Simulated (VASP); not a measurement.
Input of a VASP 6.6.1 run:

The input INCAR:

```
PREC = Accurate
ENCUT = 520
EDIFF = 1E-6
ISMEAR = -1
SIGMA = 0.03
LREAL = F
LASPH = T
NELM = 150
ALGO = Normal
ISIF = 2
LWAVE = F
LCHARG = F
ISPIN = 2
MAGMOM = 1.5 0
LORBIT = 11
LMAXMIX = 4
GGA = PE
NBANDS = 19
```

File KPOINTS:

```
regular mesh
0
Gamma
  16 16 16
```

The input POSCAR:

```
NiO
1.0
    0.0000000000      2.0871816896      2.0871816896
    2.0871816896      0.0000000000      2.0871816896
    2.0871816896      2.0871816896      0.0000000000
Ni O
1 1
Direct
    0.0000000000      0.0000000000      0.0000000000
    0.5000000000      0.5000000000      0.5000000000
```

Potentials or basis: VASP PAW PBE potentials, release 64 (Ni, O).

The run is started by

```console
$ cat potpaw_PBE.64/Ni/POTCAR potpaw_PBE.64/O/POTCAR > POTCAR
$ mpirun -np 1 vasp_std > vasp.out
```

**Question.** Estimate the site moments.

**Answer.** Ni +1.40; O +0.26 μB.

**Question.** Estimate the pressure.

**Answer.** 4.8 GPa.

**Question.** Predict the net moment.

**Answer.** 1.70 μB per cell.

Caveat: a cell with one magnetic atom can't hold antiferromagnetic order, which such compounds often take.

Run time: the PBE single point behind this (2 atoms in its input) took 2 min on one MPI rank of AMD EPYC 7R43 (Zen 3). The host was shared, so the time is rough.
